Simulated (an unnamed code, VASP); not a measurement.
This is a calculation of CuI for the unnamed code.

The input input.yaml:

```yaml
crystal:
  lattice:
    - [0.0, 3.0315, 3.0315]
    - [3.0315, 0.0, 3.0315]
    - [3.0315, 3.0315, 0.0]
  atoms:
    - { symbol: I, position: [0.0, 0.0, 0.0] }
    - { symbol: Cu, position: [0.75, 0.75, 0.75] }
kpoints:
  mp_grid: { grid: [8, 8, 8] }
scf:
  occupations: { method: fermi_dirac, width: 0.05 }
hamiltonian:
  xc: rpbe
  dispersion: d4
  pseudopotentials: { kind: all_electron, lapw: { basis_error: 0.001 } }
output:
  forces: true
  stress: true
relax:
  f_tol: 0.02
  max_steps: 60
  cell: {}
```

Potentials or basis: all-electron LAPW, scalar-relativistic.

Run with:

```sh
$ dft run input.yaml --threads 1 --pin off --max-ram 3072MiB --backend cpu --events-out ev --progress --plain --runs-dir out
```

Q: Set up the same calculation for VASP 6.6.1. Potentials there: VASP PAW PBE potentials, release 64 (I, Cu).

A: As run (the cutoff follows the program's own potentials):

File INCAR:

```
SYSTEM = CuI
PREC     = Accurate       ! precision mode
ENCUT    = 600            ! plane-wave cutoff, eV
EDIFF    = 1E-6           ! SCF threshold, eV
ISMEAR   = -1             ! smearing method
SIGMA    = 0.05           ! smearing width, eV
LREAL    = .False.        ! projectors in reciprocal space
LASPH    = .True.         ! aspherical terms in the spheres
NELM     = 100            ! most SCF steps
ALGO     = Normal         ! electronic algorithm
ISIF     = 3              ! what is computed and relaxed
LWAVE    = .False.        ! write WAVECAR
LCHARG   = .False.        ! write CHGCAR
GGA      = RP             ! functional
IVDW     = 13             ! dispersion correction
IBRION   = 2              ! ionic algorithm
NSW      = 80             ! ionic steps
EDIFFG   = -0.02          ! ionic threshold
```

KPOINTS

```
regular mesh
0
Gamma
  8 8 8
  0 0 0
```

The input POSCAR:

```
CuI
1.0
    0.0000000000      3.0315000000      3.0315000000
    3.0315000000      0.0000000000      3.0315000000
    3.0315000000      3.0315000000      0.0000000000
I Cu
1 1
Direct
    0.0000000000      0.0000000000      0.0000000000
    0.7500000000      0.7500000000      0.7500000000
```

Potentials or basis: VASP PAW PBE potentials, release 64 (I, Cu).

Launch:

```bash
$ cat potpaw_PBE.64/I/POTCAR potpaw_PBE.64/Cu/POTCAR > POTCAR
$ mpirun -np 1 vasp_std > vasp.out
```

Both were run:

|  | VASP | unnamed code | unnamed code less VASP |
| --- | --- | --- | --- |
| relaxed volume (Å³/atom) | 26.40 | 26.35 | -0.053 |
| relaxed length of the cell vector where the two differ most in proportion (Å) | 4.211 | 4.208 | -0.0028 |

VASP's potentials were made for PBE, not for RPBE. The unnamed code ran all-electron here, and VASP with PAW potentials.

Neither program's run includes spin-orbit coupling.

Run times:

|  | unnamed code | VASP |
| --- | --- | --- |
| wall time | 44 s | not given |
| run on | 1 thread | 1 core |
| processor | Intel Xeon Platinum 8375C (Ice Lake) | Intel Xeon 8259CL |
| launch command | `dft run input.yaml --threads 1 --pin off --max-ram 3072MiB --backend cpu --events-out ev --progress --plain --runs-dir out` | `mpirun -np 1 vasp_std > vasp.out` |

Each run was timed once on a shared host, so it is rough. The unnamed code's time covers its whole relaxation, of 4 steps. The unnamed code was a development build.
